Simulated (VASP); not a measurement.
Set up this calculation in VASP 6.6.1, as the native input.

```
Task                   : single point
Functional             : PBE
Potentials or basis    : VASP PAW PBE potentials, release 64 (Li_sv, Mg, Cl)
Cutoff                 : 520 eV
k mesh                 : 6 × 4 × 2
Occupations            : gaussian, width 0.2 eV
Spin                   : no spin polarisation
Dipole correction      : no
Further INCAR settings : ALGO = Normal; EDIFF = 1e-07; NBANDS = 29
```

The structure of LiMgCl2 lies in POSCAR:

```
LiMgCl2
1.0
    0.0000000000      0.0000000000      4.0939730935
    4.8427317361      0.0000000000      0.0000000000
    0.0000000000      9.6854634722      0.0000000000
Li Mg Cl
2 2 4
Direct
    0.5000000000      0.5000000000      0.2500000000
    0.5000000000      0.5000000000      0.7500000000
    0.0000000000      0.0000000000      0.0000000000
    0.0000000000      0.0000000000      0.5000000000
    0.2601891064      0.0000000000      0.2500000000
    0.2601891064      0.0000000000      0.7500000000
    0.7398108936      0.5000000000      0.0000000000
    0.7398108936      0.5000000000      0.5000000000
```

The input as run:

INCAR

```
PREC     = Accurate       # precision mode
ENCUT    = 520            # plane-wave cutoff, eV
EDIFF    = 1E-7           # SCF threshold, eV
ISMEAR   = 0              # smearing method
SIGMA    = 0.2            # smearing width, eV
LREAL    = False          # projectors in reciprocal space
LASPH    = True           # aspherical terms in the spheres
NELM     = 80             # most SCF steps
ALGO     = Normal         # electronic algorithm
ISIF     = 2              # what is computed and relaxed
LWAVE    = False          # write WAVECAR
LCHARG   = False          # write CHGCAR
GGA      = PE             # functional
NBANDS   = 29             # bands
```

KPOINTS

```
Automatic mesh
0
Gamma
  6 4 2
```

Potentials or basis: VASP PAW PBE potentials, release 64 (Li_sv, Mg, Cl).

Launch:

```sh
$ cat potpaw_PBE.64/Li_sv/POTCAR potpaw_PBE.64/Mg/POTCAR potpaw_PBE.64/Cl/POTCAR > POTCAR
$ mpirun -np 1 vasp_std > vasp.out
```

Results of the run:

The largest force is 0.008 eV/Å. The band gap on the k mesh is zero (bands 19 and 20 overlap by 1.83 eV).

It took 100 s on 1 thread of AMD EPYC 7R13 Processor (Zen 3), with other jobs on the host, peak memory 0.29 GiB.
